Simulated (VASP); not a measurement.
Wanted: the native input for a VASP 6.6.1 run.

- Task: single point
- Functional: PBE
- Potentials or basis: VASP PAW PBE potentials, release 64 (Dy_3, Br), 4f in core
- Cutoff: 500 eV
- k mesh: 12 × 12 × 10
- Occupations: gaussian, width 0.1 eV
- Spin: no spin polarisation
- Dipole correction: no
- Further INCAR settings: ALGO = Normal; EDIFF = 1e-06; NBANDS = 25

The structure of Dy3Br lies in POSCAR:

```
Dy3Br
1.0
    5.3887005020      0.0000000000      0.0000000000
   -2.6943502510      4.6667515281      0.0000000000
    0.0000000000      0.0000000000      5.2508908330
Dy Br
3 1
Direct
    0.3333333333      0.6666666667      0.0000000000
    0.6666666667      0.3333333333      0.0000000000
    0.0000000000      0.0000000000      0.5000000000
    0.0000000000      0.0000000000      0.0000000000
```

The cell was generated, and may not be a known phase.

One way to write it, as run:

INCAR

```
SYSTEM = Dy3Br
PREC = Accurate ; ENCUT = 500
EDIFF = 1E-6 ; ISMEAR = 0
SIGMA = 0.1 ; LREAL = .FALSE.
LASPH = .TRUE. ; NELM = 200
ALGO = Normal ; ISIF = 2
LWAVE = .FALSE. ; LCHARG = .FALSE.
GGA = PE ; NBANDS = 25
GGA_COMPAT = .FALSE. ; LMAXMIX = 6
```

KPOINTS

```
Automatic mesh
0
G
  12 12 10
  0 0 0
```

Potentials or basis: VASP PAW PBE potentials, release 64 (Dy_3, Br), 4f in core.

Launch:

```console
$ cat potpaw_PBE.64/Dy_3/POTCAR potpaw_PBE.64/Br/POTCAR > POTCAR
$ mpirun -np 1 vasp_std > vasp.out
```

It gave:

```yaml
Pressure: 0.2 GPa
Band_gap_on_the_k_mesh: zero (bands 17 and 18 overlap by 0.73 eV)
```

Caveat: spin-orbit coupling is left out, which moves the levels of the heavy elements; the 4f electrons are frozen in the core, so they carry no moment and show no levels; the run has no spin polarisation.

Wall time 2.2 min on 1 thread of Intel(R) Xeon(R) 6975P-C (Granite Rapids), on a shared host, peak memory 0.46 GiB.
